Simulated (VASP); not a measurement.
# AlGa3Sb2 (P3m1) in VASP: further runs, part 2 of 2

VASP 6.6.1. Earlier steps stand in the parts before.

### 4 Single point, PBE

This run uses another cell than the first one, of 23.55 Å³/atom.

File INCAR:

```
ALGO = Normal
EDIFF = 1E-6
ENCUT = 500
GGA = PE
GGA_COMPAT = F
ISIF = 2
ISMEAR = 0
LASPH = T
LCHARG = T
LELF = T
LREAL = F
LVHAR = T
LWAVE = F
NBANDS = 35
NELM = 120
PREC = Accurate
SIGMA = 0.1
```

File KPOINTS:

```
k-points
0
Gamma
  6 6 2
```

File POSCAR:

```
AlGa3Sb2
1.0
    4.2995892961      0.0000000000      0.0000000000
   -2.1497946480      3.7235535562      0.0000000000
    0.0000000000      0.0000000000      8.8242928606
Al Ga Sb
1 3 2
Direct
    0.3333333333      0.6666666667      0.5819431064
    0.6666666667      0.3333333333      0.4275907579
    0.6666666667      0.3333333333      0.0851618613
    0.3333333333      0.6666666667      0.9269981085
    0.0000000000      0.0000000000      0.7327281411
    0.0000000000      0.0000000000      0.2455780348
```

Potentials or basis: VASP PAW PBE potentials, release 64 (Al, Ga_d, Sb).

Launch:

```sh
$ cat potpaw_PBE.64/Al/POTCAR potpaw_PBE.64/Ga_d/POTCAR potpaw_PBE.64/Sb/POTCAR > POTCAR
$ mpirun -np 1 vasp_std > vasp.out
```

OUTCAR:

```text
EDIFF = 1E-6
   ENCUT = 500
   GGA = PE
   ISIF = 2
   ISMEAR = 0
   LASPH = T
   LREAL = F
   NELM = 120
   PREC = Accurate

 ion  position               nearest neighbor table
   1  0.333  0.667  0.582-   5 2.82   5 2.82   5 2.82   2 2.83   2 2.83   2 2.83   4 3.04
   2  0.667  0.333  0.428-   1 2.83   1 2.83   1 2.83   6 2.96   6 2.96   6 2.96
   3  0.667  0.333  0.085-   4 2.85   4 2.85   4 2.85   6 2.86   6 2.86   6 2.86
   4  0.333  0.667  0.927-   3 2.85   3 2.85   3 2.85   5 3.02   5 3.02   5 3.02   1 3.04
   5  0.000  0.000  0.733-   1 2.82   1 2.82   1 2.82   4 3.02   4 3.02   4 3.02
[... 728 lines left out ...]
  -------------------------------------------------------------------------------------
  Total       -0.2810921     -0.2810921      1.0256525     -0.0000000      0.0000000     -0.0000000
  in kB       -3.1878267     -3.1878267     11.6317840     -0.0000000      0.0000000     -0.0000000
  external PRESSURE =       1.7520435 kB  Pullay stress =       0.0000000 kB

 VOLUME and BASIS-vectors are now :
 -----------------------------------------------------------------------------
  energy-cutoff  :      500.00
  volume of cell :      141.27
      direct lattice vectors                 reciprocal lattice vectors
     4.299589296  0.000000000  0.000000000     0.232580354  0.134280330  0.000000000
    -2.149794648  3.723553556  0.000000000     0.000000000  0.268560660  0.000000000
     0.000000000  0.000000000  8.824292861     0.000000000  0.000000000  0.113323528

 POSITION                                       TOTAL-FORCE (eV/Angst)
 -----------------------------------------------------------------------------------
     -0.00000      2.48237      5.13524        -0.000000     -0.000000     -0.085048
      2.14979      1.24118      3.77319         0.000000     -0.000000      0.057517
      2.14979      1.24118      0.75149        -0.000000     -0.000000     -0.169266
     -0.00000      2.48237      8.18010         0.000000      0.000000      0.081088
      0.00000      0.00000      6.46581        -0.000000     -0.000000      0.063517
      0.00000      0.00000      2.16705        -0.000000     -0.000000      0.052192
 -----------------------------------------------------------------------------------
    total drift:                                0.000001     -0.000001      0.000733

  FREE ENERGIE OF THE ION-ELECTRON SYSTEM (eV)
  ---------------------------------------------------
  free  energy   TOTEN  =       -20.3288587173 eV

  energy  without entropy=      -20.3230038716  energy(sigma->0) =      -20.32593129
```

OSZICAR:

```text
N       E                     dE             d eps       ncg     rms          rms(c)
DAV:   1     0.368189383128E+03    0.36819E+03   -0.22972E+04   986   0.197E+03
DAV:   2     0.266797069512E+02   -0.34151E+03   -0.32966E+03  1076   0.482E+02
DAV:   3    -0.184952972077E+02   -0.45175E+02   -0.44128E+02  1175   0.136E+02
DAV:   4    -0.203543660424E+02   -0.18591E+01   -0.18467E+01  1110   0.289E+01
DAV:   5    -0.204063284214E+02   -0.51962E-01   -0.51910E-01  1405   0.489E+00    0.391E+00
DAV:   6    -0.203395146329E+02    0.66814E-01   -0.17104E-01  1332   0.507E+00    0.212E+00
DAV:   7    -0.203288824737E+02    0.10632E-01   -0.71492E-02  1199   0.391E+00    0.489E-01
DAV:   8    -0.203285181771E+02    0.36430E-03   -0.12048E-02  1193   0.270E+00    0.152E-01
DAV:   9    -0.203287697852E+02   -0.25161E-03   -0.45678E-03  1328   0.614E-01    0.756E-02
DAV:  10    -0.203288303190E+02   -0.60534E-04   -0.38072E-04  1191   0.175E-01    0.306E-02
DAV:  11    -0.203288573675E+02   -0.27049E-04   -0.72417E-05  1181   0.868E-02    0.782E-03
DAV:  12    -0.203288586368E+02   -0.12692E-05   -0.84975E-06  1149   0.837E-02    0.277E-03
DAV:  13    -0.203288587173E+02   -0.80503E-07   -0.16421E-06   672   0.234E-02
   1 F= -.20328859E+02 E0= -.20325931E+02  d E =-.585485E-02
```

stdout:

```text
POSCAR found type information on POSCAR AlGaSb
 POSCAR found :  3 types and       6 ions
 scaLAPACK will be used
 LDA part: xc-table for (Slater+PW92), standard interpolation
 POSCAR, INCAR and KPOINTS ok, starting setup
 FFT: planning ... GRIDC
 FFT: planning ... GRID_SOFT
 FFT: planning ... GRID
 WAVECAR not read
 entering main loop
```

Run time: 2.1 min. Hardware: 1 thread of Intel Xeon 8481C, shared host; peak memory 0.27 GiB.

Results:

| Quantity | Value |
| --- | --- |
| Free energy | -20.3289 eV |
| Pressure | 0.2 GPa |
| Largest force | 0.169 eV/Å |
| Band gap on the k mesh | zero (bands 26 and 27 overlap by 3.18 eV) |

Forces on the atoms (eV/Å):
```
Al   0.000  0.000 -0.085
Ga   0.000  0.000  0.058
Ga   0.000  0.000 -0.169
Ga   0.000  0.000  0.081
Sb   0.000  0.000  0.064
Sb   0.000  0.000  0.052
```

Caveat: spin-orbit coupling is left out, which moves the levels of the heavy elements.

### 5 Summary

```tsv
cell	k mesh	smearing	gap on the mesh (eV)	pressure (GPa)	largest force (eV/Å)
a = 4.287, b = 4.287, c = 10.814 Å, angles 90.0, 90.0, 120.0°, 6 atoms, atomic positions A	5 × 5 × 2	gaussian 0.2 eV	none	0.1	0.04
a = 4.312, b = 4.312, c = 8.788 Å, angles 90.0, 90.0, 120.0°, 6 atoms, atomic positions B	4 × 4 × 2	gaussian 0.2 eV	none	0.1	0.03
a = 4.300, b = 4.300, c = 8.824 Å, angles 90.0, 90.0, 120.0°, 6 atoms, atomic positions C	6 × 6 × 2	gaussian 0.1 eV	none	0.2	0.17
```

Alike in all rows: task single point; level PBE; potentials or basis VASP PAW PBE potentials, release 64 (Al, Ga_d, Sb); no spin polarisation; cutoff (eV) 500.

Caveats: some runs use coarse meshes; spin-orbit coupling is left out, which moves the levels of the heavy elements.

Absolute energies hang on the potentials; compare differences alone.
